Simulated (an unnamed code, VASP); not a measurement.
**SnMo: VASP beside the unnamed code**

Contents of INCAR:

```
PREC = Accurate
ENCUT = 600
EDIFF = 1E-6
ISMEAR = 0
SIGMA = 0.1
LREAL = F
LASPH = T
NELM = 60
ALGO = Normal
ISIF = 3
LWAVE = F
LCHARG = F
GGA = PE
IBRION = 2
NSW = 90
EDIFFG = -0.04
```

File KPOINTS:

```
Automatic mesh
0
Gamma
  6 6 6
```

File POSCAR:

```
SnMo
1.0
    0.0000000000      2.8268332103      2.8268332103
    2.8268332103      0.0000000000      2.8268332103
    2.8268332103      2.8268332103      0.0000000000
Sn Mo
1 1
Direct
    0.0000000000      0.0000000000      0.0000000000
    0.7500000000      0.7500000000      0.7500000000
```

Input for the unnamed code:

```yaml
crystal:
  lattice:
    - [0.0, 2.8268332103, 2.8268332103]
    - [2.8268332103, 0.0, 2.8268332103]
    - [2.8268332103, 2.8268332103, 0.0]
  atoms:
    - { symbol: Sn, position: [0.0, 0.0, 0.0] }
    - { symbol: Mo, position: [0.75, 0.75, 0.75] }
basis:
  ecutwfc: 420
kpoints:
  mp_grid: { grid: [6, 6, 6] }
hamiltonian:
  xc: pbe
scf:
  occupations: { method: gaussian, width: 0.1 }
  lower_state_search: "off"
output:
  forces: true
  stress: true
  eigenvalues: true
relax:
  adjacent_minimum: "off"
  f_tol: 0.04
  max_steps: 70
  cell: { stress_tol: 0.4 }
```

Alike in both runs: task relaxation of cell and atoms; functional PBE; k mesh 6 × 6 × 6; occupations gaussian, width 0.1 eV; no spin polarisation.

```csv
,VASP,unnamed code
version,VASP 6.6.1,unnamed code
potentials or method,"VASP PAW PBE potentials, release 64 (Sn_d, Mo_sv), cutoff 600 eV","scalar-relativistic, plane waves, PAW"
valence electrons in the cell,28,28
```

```tsv
	VASP	unnamed code	unnamed code less VASP
gap on the k mesh at the Fermi level, each at its own relaxed structure (eV)	none	none	-
relaxed volume (Å³/atom)	29.30	29.26	-0.037
relaxed cell length with the largest relative difference (Å)	4.360	4.358	-0.0018
```

A gap of «none» marks a metal or a gap that the smearing closes.

Noted on VASP's run: the volume moved by over 15 %.

How long it took:

|  | VASP | unnamed code |
| --- | --- | --- |
| wall time | not given | 10 s |
| run on | 1 core | 1 thread |
| processor | Intel Xeon 8259CL | Arm Neoverse V1 |
| launch command | `mpirun -np 1 vasp_std > vasp.out` | `dft run input.yaml --threads 1 --pin off --max-ram 2560MiB --backend cpu --events-out ev --progress --plain --runs-dir out` |

Each time is that of a single run on a shared host, so it is rough. The unnamed code's time covers its whole relaxation, of 6 steps. The unnamed code was a development build.
